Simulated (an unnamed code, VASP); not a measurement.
## CsCl: VASP beside the unnamed code

Contents of INCAR:

```
PREC = Accurate
ENCUT = 500
EDIFF = 1E-6
ISMEAR = -1
SIGMA = 0.02
LREAL = False
LASPH = True
NELM = 120
ALGO = Normal
ISIF = 2
LWAVE = False
LCHARG = True
GGA = PE
LELF = True
LVHAR = True
NBANDS = 15
GGA_COMPAT = False
```

The input KPOINTS:

```
Automatic mesh
0
Gamma
  6 6 6
```

The input POSCAR:

```
CsCl
1.0
    4.2000000000      0.0000000000      0.0000000000
    0.0000000000      4.2000000000      0.0000000000
    0.0000000000      0.0000000000      4.2000000000
Cs Cl
1 1
Direct
    0.0000000000      0.0000000000      0.0000000000
    0.5000000000      0.5000000000      0.5000000000
```

Input for the unnamed code:

```yaml
crystal:
  lattice:
    - [4.2, 0, 0]
    - [0, 4.2, 0]
    - [0, 0, 4.2]
  atoms:
    - { symbol: Cs, position: [0, 0, 0] }
    - { symbol: Cl, position: [0.5, 0.5, 0.5] }
kpoints:
  mp_grid: { grid: [6, 6, 6] }
hamiltonian:
  xc: pbe
  pseudopotentials: { kind: paw, source: dft }
scf:
  occupations: { method: fermi_dirac, width: 0.02 }
  convergence: { dr2_threshold: "1e-10 eV" }
  max_iter: 300
output:
  forces: true
  stress: true
  eigenvalues: true
```

Alike in both runs: task single point; functional PBE; k mesh 6 × 6 × 6; occupations fermi-dirac, width 0.02 eV; no spin polarisation.

```csv
,VASP,unnamed code
version,VASP 6.6.1,unnamed-code development build
potentials or method,"VASP PAW PBE potentials, release 64 (Cs_sv, Cl), cutoff 500 eV",plane waves
valence electrons in the cell,16,16
```

|  | VASP | unnamed code | unnamed code less VASP |
| --- | --- | --- | --- |
| gap on the k mesh at the Fermi level (eV) | 5.02 | 5.03 | +0.011 |

Neither program's run includes spin-orbit coupling.

Command: `mpirun -np 1 vasp_std > vasp.out`.
